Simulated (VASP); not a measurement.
Set up this calculation in VASP 6.6.1, as the native input.

| Property | Result |
| --- | --- |
| Task | single point |
| Functional | PBE |
| Potentials or basis | VASP PAW PBE potentials, release 64 (Sn_d, O) |
| Cutoff | 520 eV |
| k mesh | 6 × 6 × 10 |
| Occupations | gaussian, width 0.05 eV |
| Spin | no spin polarisation |
| Dipole correction | no |
| Further INCAR settings | ALGO = Normal; EDIFF = 1e-07; NBANDS = 35 |

The structure of SnO2 lies in POSCAR:

```
SnO2
1.0
    4.8051615483      0.0000000000      0.0000000000
    0.0000000000      4.8051751482      0.0000000000
    0.0000000000      0.0000000000      3.1377704911
Sn O
2 4
Direct
    0.5000000000      0.5000000000      0.5000000000
    0.0000000000      0.0000000000      0.0000000000
    0.3049237346      0.3049701194      0.0000000000
    0.8049237346      0.1950298806      0.5000000000
    0.1950762654      0.8049701194      0.5000000000
    0.6950762654      0.6950298806      0.0000000000
```

One way to write it, as run:

INCAR

```
SYSTEM = SnO2
PREC = Accurate
ENCUT = 520
EDIFF = 1E-7
ISMEAR = 0
SIGMA = 0.05
LREAL = .FALSE.
LASPH = .TRUE.
NELM = 80
ALGO = Normal
ISIF = 2
LWAVE = .FALSE.
LCHARG = .FALSE.
GGA = PE
NBANDS = 35
```

KPOINTS

```
regular mesh
0
G
  6 6 10
  0 0 0
```

Potentials or basis: VASP PAW PBE potentials, release 64 (Sn_d, O).

Run with:

```sh
$ cat potpaw_PBE.64/Sn_d/POTCAR potpaw_PBE.64/O/POTCAR > POTCAR
$ mpirun -np 1 vasp_std > vasp.out
```

Results of the run:

```
Pressure               : 9.6 GPa
Largest force          : 0.028 eV/Å
Band gap on the k mesh : 1.17 eV
```

Caveat: the stress differs along the axes, from 7 to 15 GPa; spin-orbit coupling is left out, which moves the levels of the heavy elements.

Wall time 3.9 min on 1 thread of Oxide Virtual Turin-like Processor, on a shared host, peak memory 0.27 GiB.
